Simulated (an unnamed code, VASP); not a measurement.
**SiW: VASP beside the unnamed code**

Contents of INCAR:

```
PREC = Accurate
ENCUT = 600
EDIFF = 1E-6
ISMEAR = 0
SIGMA = 0.1
LREAL = F
LASPH = T
NELM = 100
ALGO = Normal
ISIF = 3
LWAVE = F
LCHARG = F
GGA = PS
IBRION = 2
NSW = 100
EDIFFG = -0.01
```

File KPOINTS:

```
regular mesh
0
Gamma
  14 14 14
```

POSCAR

```
SiW
1.0
    0.0000000000      2.7604521846      2.7604521846
    2.7604521846      0.0000000000      2.7604521846
    2.7604521846      2.7604521846      0.0000000000
W Si
1 1
Direct
    0.0000000000      0.0000000000      0.0000000000
    0.2500000000      0.2500000000      0.2500000000
```

Input for the unnamed code:

```yaml
crystal:
  lattice:
    - [0.0, 2.7604521846, 2.7604521846]
    - [2.7604521846, 0.0, 2.7604521846]
    - [2.7604521846, 2.7604521846, 0.0]
  atoms:
    - { symbol: W, position: [0.0, 0.0, 0.0] }
    - { symbol: Si, position: [0.25, 0.25, 0.25] }
basis:
  ecutwfc: 420
kpoints:
  mp_grid: { grid: [14, 14, 14] }
hamiltonian:
  xc: pbesol
scf:
  occupations: { method: gaussian, width: 0.1 }
output:
  forces: true
  stress: true
  eigenvalues: true
relax:
  adjacent_minimum: "off"
  f_tol: 0.01
  max_steps: 80
  cell: { stress_tol: 0.05 }
```

Alike in both runs: task relaxation of cell and atoms; functional PBEsol; k mesh 14 × 14 × 14; occupations gaussian, width 0.1 eV; no spin polarisation.

|  | VASP | unnamed code |
| --- | --- | --- |
| version | VASP 6.6.1 | unnamed code |
| potentials or method | VASP PAW PBE potentials, release 64 (W_sv, Si) | scalar-relativistic, plane waves, PAW |
| plane-wave cutoff (eV) | 600 | 420 |
| valence electrons in the cell | 18 | 18 |

The unnamed code gave:

| Property | Result |
| --- | --- |
| gap on the k mesh at the Fermi level, each at its own relaxed structure (eV) | none |
| relaxed volume (Å³/atom) | 21.10 |
| relaxed length of the cell vector where the two differ most in proportion (Å) | 3.908 |

**Question.** Which values does VASP return?

**Answer.** gap on the k mesh at the Fermi level, each at its own relaxed structure (eV): none; relaxed volume (Å³/atom): 21.12; relaxed length of the cell vector where the two differ most in proportion (Å): 3.909.

VASP's potentials were made for PBE, not for PBEsol. A gap of «none» marks a metal or a gap that the smearing closes.

Neither program's run includes spin-orbit coupling.

Run times:

|  | VASP | unnamed code |
| --- | --- | --- |
| wall time | not given | 46 s |
| run on | 1 core | 1 thread |
| processor | Intel Xeon 6975P-C (Granite Rapids) | Intel Xeon at 2.5 GHz (Skylake/Cascade Lake) |
| launch command | `mpirun -np 1 vasp_std > vasp.out` | `dft run input.yaml --threads 1 --pin off --max-ram 2560MiB --backend cpu --events-out ev --progress --plain --runs-dir out` |

Each time is that of a single run on a host shared with other jobs, which can slow it. The unnamed code's time covers its whole relaxation, of 3 steps. The unnamed code was a development build.
